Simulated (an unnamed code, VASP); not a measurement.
## Ir2Ru3: VASP beside the unnamed code

```
Ru Ir
1.0
     2.73558    0.00000    0.00000
    -1.36779    2.36908    0.00000
     0.00000    0.00000   21.69183
Ru Ir
6 4
Cartesian
  0.0000 1.5794 20.6443
  0.0000 1.5794 11.8935
  0.0000 1.5794 16.2689
  1.3678 0.7897 1.0476
  1.3678 0.7897 5.4230
  1.3678 0.7897 9.7984
  0.0000 1.5794 3.2445
  0.0000 1.5794 7.6014
  1.3678 0.7897 14.0904
  1.3678 0.7897 18.4474
```

Alike in both runs: functional PBE; k mesh 18 × 18 × 2; occupations gaussian, width 0.1 eV; no spin polarisation.

The unnamed code relaxed the structure, and its values are those at the end. VASP's run is a single point on that final structure, the one shown.

|  | VASP | unnamed code |
| --- | --- | --- |
| version | VASP 6.6.1 | unnamed code |
| potentials or method | VASP PAW PBE potentials, release 64 (Ru_pv, Ir) | scalar-relativistic, plane waves, PAW |
| plane-wave cutoff (eV) | 500 | 420 |
| valence electrons in the cell | 120 | 164 |

VASP gave:

| Item | Value |
| --- | --- |
| gap on the k mesh at the Fermi level (eV) | none |
| pressure (GPa) | 0.1 |
| rms of the force components (eV/Å) | 0.006 |

Problem. Which values does the unnamed code return?

Solution. gap on the k mesh at the Fermi level (eV): none; pressure (GPa): 0.0; rms of the force components (eV/Å): 0.001.

A gap of «none» marks a metal or a gap that the smearing closes. VASP's potentials hold 120 valence electrons a cell and the unnamed code's 164, so a difference there can come from the potentials and not from the codes.

Neither program's run includes spin-orbit coupling.

Run times:

|  | VASP | unnamed code |
| --- | --- | --- |
| wall time | not given | 294 s |
| run on | 4 cores (one MPI rank each) | 1 thread |
| processor | Intel Xeon 6975P-C (Granite Rapids) | Intel Xeon Platinum 8488C (Sapphire Rapids) |
| launch command | `mpirun -np 4 vasp_std > vasp.out` | `dft run input.yaml --threads 1 --pin off --max-ram 2560MiB --backend cpu --events-out ev --progress --plain --runs-dir out` |

Each run was timed once on a host shared with other jobs, which can slow it. The unnamed code's time covers its whole relaxation, of 6 steps. The unnamed code was a development build. These times show the scale of the cost.
